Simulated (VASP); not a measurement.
# ScAl3 (P4/mmm) in VASP: notebook

The runs below take ScAl3 through single point, with r2SCAN.

All numbers are computed with VASP 6.6.1; they aren't measurements. Logs are shortened: lines on timing, memory, paths and dates and some standing lists are left out, and cuts for length are marked.

### 1 The cell of the first run

It takes space group P4/mmm (No. 123, tetragonal). Conventional cell: a = 4.142 Å, b = 4.142 Å, c = 3.840 Å, α = 90.00°, β = 90.00°, γ = 90.00°. Within 3.9 Å of Sc (site symmetry 4/mmm) lie 12 Al at 2.82 to 2.93 Å and 2 Sc at 3.84 Å. Al (site symmetry mmm) has 4 Sc at 2.82 Å and 10 Al at 2.82 to 3.84 Å within 3.9 Å. Within 3.9 Å of Al (site symmetry 4/mmm) lie 10 Al at 2.82 to 3.84 Å and 4 Sc at 2.93 Å.

### 2 Single point, r2SCAN (uniaxial strain along a: -6.0 %, then relaxed in part)

POSCAR reads:

```
ScAl3
1.0
    3.8404043764      0.0000000000      0.0000000000
    0.0000000000      4.1421775792      0.0000000000
    0.0000000000      0.0000000000      4.1421775792
Sc Al
1 3
Direct
    0.0000000000      0.0000000000      0.0000000000
    0.5000000000      0.0000000000      0.5000000000
    0.0000000000      0.5000000000      0.5000000000
    0.5000000000      0.5000000000      0.0000000000
```

INCAR.step1 reads:

```
ALGO = Normal ; EDIFF = 1E-4
ENCUT = 520 ; GGA = PE
ISMEAR = 0 ; LASPH = T
LCHARG = F ; LREAL = F
LWAVE = T ; NBANDS = 18
NELM = 80 ; PREC = Accurate
SIGMA = 0.1
```

INCAR.step2 reads:

```
ALGO = Normal ; EDIFF = 1E-7
ENCUT = 520 ; ISIF = 2
ISMEAR = 0 ; ISTART = 1
LASPH = T ; LCHARG = F
LMIXTAU = T ; LREAL = F
LWAVE = F ; METAGGA = R2SCAN
NBANDS = 18 ; NELM = 80
PREC = Accurate ; SIGMA = 0.1
```

KPOINTS reads:

```
k-points
0
Gamma
  14 14 14
```

Potentials or basis: VASP PAW PBE potentials, release 64 (Sc_sv, Al).

Command:

```console
$ cat potpaw_PBE.64/Sc_sv/POTCAR potpaw_PBE.64/Al/POTCAR > POTCAR
$ cp INCAR.step1 INCAR
$ mpirun -np 1 vasp_std > vasp.out
$ cp INCAR.step2 INCAR
$ mpirun -np 1 vasp_std > vasp.out
```

OUTCAR:

```text
EDIFF = 1E-7
   ENCUT = 520
   ISIF = 2
   ISMEAR = 0
   ISTART = 1
   LASPH = T
   LREAL = F
   METAGGA = R2SCAN
   NELM = 80
   PREC = Accurate

 ion  position               nearest neighbor table
   1  0.000  0.000  0.000-   2 2.82   4 2.82   2 2.82   4 2.82   2 2.82   4 2.82   2 2.82   4 2.82
                             3 2.93   3 2.93   3 2.93   3 2.93
   2  0.500  0.000  0.500-   1 2.82   3 2.82   1 2.82   3 2.82   1 2.82   3 2.82   1 2.82   3 2.82
                             4 2.93   4 2.93   4 2.93   4 2.93
   3  0.000  0.500  0.500-   2 2.82   4 2.82   4 2.82   2 2.82   2 2.82   4 2.82   4 2.82   2 2.82
                             1 2.93   1 2.93   1 2.93   1 2.93
   4  0.500  0.500  0.000-   1 2.82   3 2.82   3 2.82   1 2.82   1 2.82   3 2.82   3 2.82   1 2.82
                             2 2.93   2 2.93   2 2.93   2 2.93

  LATTYP: Found a simple tetragonal cell.
 ALAT       =     4.1421775792
 C/A-ratio  =     0.9271462420

  Lattice vectors:

 A1 = (   0.0000000000,   4.1421775792,   0.0000000000)
 A2 = (   0.0000000000,   0.0000000000,   4.1421775792)
 A3 = (   3.8404043764,   0.0000000000,   0.0000000000)

Analysis of symmetry for initial positions (statically):
=====================================================================
 Subroutine PRICEL returns:
 Original cell was already a primitive cell.

 Routine SETGRP: Setting up the symmetry group for a
 simple tetragonal supercell.

 Subroutine GETGRP returns: Found 16 space group operations
 (whereof 16 operations were pure point group operations)
 out of a pool of 16 trial point group operations.

The static configuration has the point symmetry D_4h.

Analysis of symmetry for dynamics (positions and initial velocities):
=====================================================================
 Subroutine PRICEL returns:
 Original cell was already a primitive cell.

 Routine SETGRP: Setting up the symmetry group for a
 simple tetragonal supercell.

 Subroutine GETGRP returns: Found 16 space group operations
 (whereof 16 operations were pure point group operations)
 out of a pool of 16 trial point group operations.

The dynamic configuration has the point symmetry D_4h.

 Subroutine INISYM returns: Found 16 space group operations
 (whereof 16 operations are pure point group operations),
 and found     1 'primitive' translations

----------------------------------------------------------------------------------------

                                     Primitive cell

  volume of cell :      65.8923

  direct lattice vectors                    reciprocal lattice vectors
     3.840404376  0.000000000  0.000000000     0.260389246  0.000000000  0.000000000
     0.000000000  4.142177579  0.000000000     0.000000000  0.241418911  0.000000000
     0.000000000  0.000000000  4.142177579     0.000000000  0.000000000  0.241418911

  length of vectors
     3.840404376  4.142177579  4.142177579     0.260389246  0.241418911  0.241418911

  position of ions in fractional coordinates (direct lattice)
     0.000000000  0.000000000  0.000000000
     0.500000000  0.000000000  0.500000000
     0.000000000  0.500000000  0.500000000
     0.500000000  0.500000000  0.000000000

  ion indices of the primitive-cell ions
   primitive index   ion index
                 1           1
                 2           2
                 3           3
                 4           4

----------------------------------------------------------------------------------------

 KPOINTS: k-points

Automatic generation of k-mesh.
 Grid dimensions read from file:
 generate k-points for:   14   14   14

 Generating k-lattice:

  Cartesian coordinates                     Fractional coordinates (reciprocal lattice)
     0.018599232  0.000000000  0.000000000     0.071428571  0.000000000  0.000000000
     0.000000000  0.017244208  0.000000000     0.000000000  0.071428571  0.000000000
     0.000000000  0.000000000  0.017244208     0.000000000  0.000000000  0.071428571

  Length of vectors
     0.018599232  0.017244208  0.017244208

  Shift w.r.t. Gamma in fractional coordinates (k-lattice)
     0.000000000  0.000000000  0.000000000

 Subroutine IBZKPT returns following result:
 ===========================================

 Found    288 irreducible k-points:

 Following reciprocal coordinates:
            Coordinates               Weight
  0.000000  0.000000  0.000000      1.000000
  0.071429  0.000000  0.000000      2.000000
  0.142857  0.000000  0.000000      2.000000
  0.214286  0.000000  0.000000      2.000000
  0.285714  0.000000  0.000000      2.000000
  0.357143  0.000000  0.000000      2.000000
[... 16 lines left out ...]
  0.428571  0.142857  0.000000      8.000000
  0.500000  0.142857  0.000000      4.000000
 [... further k-points ...]
   k-points           NKPTS =    288   k-points in BZ     NKDIM =    288   number of bands    NBANDS=     18
   number of dos      NEDOS =    301   number of ions     NIONS =      4
   total plane-waves  NPLWV =  30720
   dimension x,y,z NGX =    30 NGY =   32 NGZ =   32
   dimension x,y,z NGXF=    60 NGYF=   64 NGZF=   64
   ions per type =               1   3
   NGX,Y,Z   is equivalent  to a cutoff of  12.99, 12.84, 12.84 a.u.
   NGXF,Y,Z  is equivalent  to a cutoff of  25.97, 25.69, 25.69 a.u.
 SYSTEM =  unknown system
   PREC   = accura    normal or accurate (medium, high low for compatibility)
   ISTART =      1    job   : 0-new  1-cont  2-samecut
   ICHARG =      0    charge: 1-file 2-atom 10-const
   ISPIN  =      1    spin polarized calculation?
   LNONCOLLINEAR =      F non collinear calculations
   LSORBIT =      F    spin-orbit coupling
   LASPH  =      T    aspherical Exc in radial PAW
   ENCUT  =  520.0 eV  38.22 Ry    6.18 a.u.   7.14  7.70  7.70*2*pi/ulx,y,z
   NELM   =     80;   NELMIN=  2; NELMDL=  0     # of ELM steps
   EDIFF  = 0.1E-06   stopping-criterion for ELM
   LREAL  =      F    real-space projection
   EDIFFG = 0.1E-05   stopping-criterion for IOM
   NSW    =      0    number of steps for IOM
   IBRION =     -1    ionic relax: 0-MD 1-quasi-New 2-CG
   NFREE  =      0    steps in history (QN), initial steepest desc. (CG)
   ISIF   =      2    stress and relaxation
   ISYM   =      2    0-nonsym 1-usesym 2-fastsym
   POTIM  = 0.5000    time-step for ionic-motion
   TEBEG  =    0.0;   TEEND  =   0.0 temperature during run
   PSTRESS=    0.0 pullay stress
   NELECT =      20.0000    total number of electrons
   NUPDOWN=      -1.0000    fix difference up-down
   EMIN   =  10.00;   EMAX   =-10.00  energy-range for DOS
   EFERMI =   0.00;   METHOD = LEGACY
   ISMEAR =     0;   SIGMA  =   0.10  broadening in eV -4-tet -1-fermi 0-gaus
   EFERMI_NEDOS =   21; number of points for ismear=-14 and -15
   IALGO  =     38    algorithm
   IMIX   =      4    mixing-type and parameters
     AMIX     =   0.40;   BMIX     =  1.00
     AMIX_MAG =   1.60;   BMIX_MAG =  1.00
  volume/ion in A,a.u.               =      16.47       111.17
  Fermi-wavevector in a.u.,A,eV,Ry     =   1.100204  2.079085 16.469168  1.210450
  Thomas-Fermi vector in A             =   2.236612
   LORBIT       =      0    0 simple, 1 ext, 2 COOP (PROOUT), +10 PAW based schemes
   METAGGA = R2SCAN    functional components
   LHFCALC =     F    Hartree Fock is set to
   AEXX    =    0.0000 exact exchange contribution
   IVDW    =     0    specifies the selected vdW correction
   LEPSILON=     F    determine dielectric tensor
   LRPA    =     F    only Hartree local field effects (RPA)
 non-spin polarized calculation
 Gauss-broadening in eV      SIGMA  =   0.10
  energy-cutoff  :      520.00
  volume of cell :       65.89
 maximum number of plane-waves:      1800
 NGX is ok and might be reduce to    30

 number of electron      19.9999995 magnetization

 Free energy of the ion-electron system (eV)
  ---------------------------------------------------
  ext. energy  EPLUGINS =         0.00000000
  ---------------------------------------------------
  free energy    TOTEN  =       -33.36431426 eV

  energy without entropy =      -33.35852137  energy(sigma->0) =      -33.36141782

 E-fermi :   7.6490     XC(G=0): -11.2751

 val. band max:        7.6452552034   @ k =   0.0000   0.4286   0.3571
 cond. band min:       7.6493369419   @ k =   0.1429   0.5000   0.4286
 fundamental gap:      0.0040817385
 Fermi energy:         7.6489810698

 k-point     1 :       0.0000    0.0000    0.0000
  band No.  band energies     occupation
      1     -43.3113      2.00000
      2     -21.0823      2.00000
      3     -21.0823      2.00000
      4     -21.0283      2.00000
      5      -3.2069      2.00000
      6       4.4588      2.00000
[... 10 lines left out ...]
     17      13.2153      0.00000
     18      13.2567      0.00000

 k-point     2 :       0.0714    0.0000    0.0000
  band No.  band energies     occupation
      1     -43.3112      2.00000
      2     -21.0820      2.00000
      3     -21.0820      2.00000
      4     -21.0316      2.00000
      5      -3.1500      2.00000
      6       4.5031      2.00000
[... 10 lines left out ...]
     17      13.3238      0.00000
     18      13.3738      0.00000

 k-point     3 :       0.1429    0.0000    0.0000
  band No.  band energies     occupation
      1     -43.3107      2.00000
      2     -21.0811      2.00000
      3     -21.0811      2.00000
      4     -21.0408      2.00000
      5      -2.9799      2.00000
      6       4.0185      2.00000
[... 10 lines left out ...]
     17      13.5990      0.00000
     18      13.7517      0.00000

 k-point     4 :       0.2143    0.0000    0.0000
  band No.  band energies     occupation
      1     -43.3100      2.00000
      2     -21.0799      2.00000
      3     -21.0799      2.00000
      4     -21.0541      2.00000
      5      -2.6993      2.00000
      6       3.0639      2.00000
[... 375 lines left out ...]
      4     -21.0769      2.00000
      5      -1.6532      2.00000
      6       1.3597      2.00000
[... 10 lines left out ...]
     17      12.4521      0.00000
     18      13.8210      0.00000

 k-point    23 :       0.4286    0.1429    0.0000
  band No.  band energies     occupation
      1     -43.3079      2.00000
      2     -21.0901      2.00000
      3     -21.0823      2.00000
      4     -21.0761      2.00000
      5      -1.1077      2.00000
      6       0.5551      2.00000
[... 10 lines left out ...]
     17      12.2979      0.00000
     18      13.7279      0.00000

 k-point    24 :       0.5000    0.1429    0.0000
  band No.  band energies     occupation
      1     -43.3078      2.00000
      2     -21.0933      2.00000
      3     -21.0819      2.00000
      4     -21.0758      2.00000
      5      -0.7169      2.00000
      6       0.0771      2.00000
[... 10 lines left out ...]
     17      12.1841      0.00000
     18      13.6983      0.00000

 [... further k-points ...]

------------------------ aborting loop because EDIFF is reached ----------------------------------------

  FORCE on cell =-STRESS in cart. coord.  units (eV):
  Direction    XX          YY          ZZ          XY          YZ          ZX
  --------------------------------------------------------------------------------------
  -------------------------------------------------------------------------------------
  Total        4.6756184      0.0002041      0.0002041      0.0000000      0.0000000      0.0000000
  in kB      113.6881647      0.0049621      0.0049621      0.0000000      0.0000000      0.0000000
  external PRESSURE =      37.8993629 kB  Pullay stress =       0.0000000 kB

 VOLUME and BASIS-vectors are now :
 -----------------------------------------------------------------------------
  energy-cutoff  :      520.00
  volume of cell :       65.89
      direct lattice vectors                 reciprocal lattice vectors
     3.840404376  0.000000000  0.000000000     0.260389246  0.000000000  0.000000000
     0.000000000  4.142177579  0.000000000     0.000000000  0.241418911  0.000000000
     0.000000000  0.000000000  4.142177579     0.000000000  0.000000000  0.241418911

 POSITION                                       TOTAL-FORCE (eV/Angst)
 -----------------------------------------------------------------------------------
      0.00000      0.00000      0.00000         0.000000      0.000000      0.000000
      1.92020      0.00000      2.07109         0.000000      0.000000      0.000000
      0.00000      2.07109      2.07109         0.000000      0.000000      0.000000
      1.92020      2.07109      0.00000         0.000000      0.000000      0.000000
 -----------------------------------------------------------------------------------
    total drift:                               -0.000000     -0.000000      0.000000

  FREE ENERGIE OF THE ION-ELECTRON SYSTEM (eV)
  ---------------------------------------------------
  free  energy   TOTEN  =       -33.3643142649 eV

  energy  without entropy=      -33.3585213711  energy(sigma->0) =      -33.36141782
```

Run time: 9.4 min. Hardware: 1 thread of AMD EPYC 9R45 (Zen 5), shared host; peak memory 0.4 GiB.

What came out:

* Free energy: -33.3643 eV
* Pressure: 3.8 GPa
* Band gap on the k mesh: zero (bands 10 and 11 overlap by 3.98 eV)

Stress tensor (GPa, compression positive):
```
11.37  0.00  0.00
 0.00  0.00  0.00
 0.00  0.00  0.00
```

Caveat: the cell differs from its parent crystal (uniaxial strain along a: -6.0 %, then relaxed in part); the stress differs along the axes, from 0 to 11 GPa; the PAW data sets were made with another functional, which shifts forces and pressure a little.

### 3 Single point, r2SCAN (uniaxial strain along a: +6.0 %)

POSCAR reads:

```
ScAl3
1.0
    4.3306687649      0.0000000000      0.0000000000
    0.0000000000      4.0242535221      0.0000000000
    0.0000000000      0.0000000000      4.0242535221
Sc Al
1 3
Direct
    0.0000000000      0.0000000000      0.0000000000
    0.5000000000      0.0000000000      0.5000000000
    0.0000000000      0.5000000000      0.5000000000
    0.5000000000      0.5000000000      0.0000000000
```

INCAR.step1 reads:

```
SYSTEM = ScAl3
ALGO     = Normal         ! electronic algorithm
EDIFF    = 1E-4           ! SCF threshold, eV
ENCUT    = 520            ! plane-wave cutoff, eV
GGA      = PE             ! functional
ISMEAR   = 0              ! smearing method
LASPH    = .True.         ! aspherical terms in the spheres
LCHARG   = .False.        ! write CHGCAR
LREAL    = .False.        ! projectors in reciprocal space
LWAVE    = .True.         ! write WAVECAR
NBANDS   = 18             ! bands
NELM     = 100            ! most SCF steps
PREC     = Accurate       ! precision mode
SIGMA    = 0.1            ! smearing width, eV
```

INCAR.step2 reads:

```
SYSTEM = ScAl3
ALGO     = Normal         ! electronic algorithm
EDIFF    = 1E-6           ! SCF threshold, eV
ENCUT    = 520            ! plane-wave cutoff, eV
ISIF     = 2              ! what is computed and relaxed
ISMEAR   = 0              ! smearing method
ISTART   = 1            
LASPH    = .True.         ! aspherical terms in the spheres
LCHARG   = .False.        ! write CHGCAR
LMIXTAU  = .True.       
LREAL    = .False.        ! projectors in reciprocal space
LWAVE    = .False.        ! write WAVECAR
METAGGA  = R2SCAN         ! meta-GGA
NBANDS   = 18             ! bands
NELM     = 100            ! most SCF steps
PREC     = Accurate       ! precision mode
SIGMA    = 0.1            ! smearing width, eV
```

KPOINTS reads:

```
k-points
0
Gamma
  14 14 14
  0 0 0
```

Potentials or basis: VASP PAW PBE potentials, release 64 (Sc_sv, Al).

Command:

```console
$ cat potpaw_PBE.64/Sc_sv/POTCAR potpaw_PBE.64/Al/POTCAR > POTCAR
$ cp INCAR.step1 INCAR
$ mpirun -np 1 vasp_std > vasp.out
$ cp INCAR.step2 INCAR
$ mpirun -np 1 vasp_std > vasp.out
```

Run time: 22 min. Hardware: 1 thread of Intel Xeon 8259CL, shared host; peak memory 0.44 GiB.

The run converged. Its results:

| Item | Value |
| --- | --- |
| Free energy | -33.3772 eV |
| Pressure | -2.1 GPa |
| Band gap on the k mesh | zero (bands 10 and 11 overlap by 4.34 eV) |

Stress tensor (GPa, compression positive):
```
-9.59  0.00  0.00
 0.00  1.65  0.00
 0.00  0.00  1.65
```

Levels at points of the mesh, in eV from the Fermi level:
| k point | band 8 | band 9 | band 10 | band 11 | band 12 | band 13 |
| --- | --- | --- | --- | --- | --- | --- |
| (0.00, 0.00, 0.00) | -2.29 | -1.62 | -1.62 | 1.34 | 1.36 | 1.36 |
| (0.50, 0.00, 0.00) | -1.59 | -1.36 | 1.22 | 1.22 | 1.37 | 1.43 |
| (0.00, 0.50, 0.00) | -1.63 | -1.49 | 0.37 | 0.39 | 1.31 | 1.77 |
| (0.50, 0.50, 0.00) | -4.62 | -0.49 | -0.23 | 1.47 | 1.78 | 1.97 |
| (0.00, 0.50, 0.50) | -4.61 | -0.84 | -0.84 | 0.80 | 0.85 | 2.47 |
| (0.50, 0.50, 0.50) | -4.70 | -3.44 | -3.12 | -3.12 | 0.96 | 2.70 |

Caveat: the cell differs from its parent crystal (uniaxial strain along a: +6.0 %); the stress differs along the axes, from -10 to 2 GPa; the PAW data sets were made with another functional, which shifts forces and pressure a little.
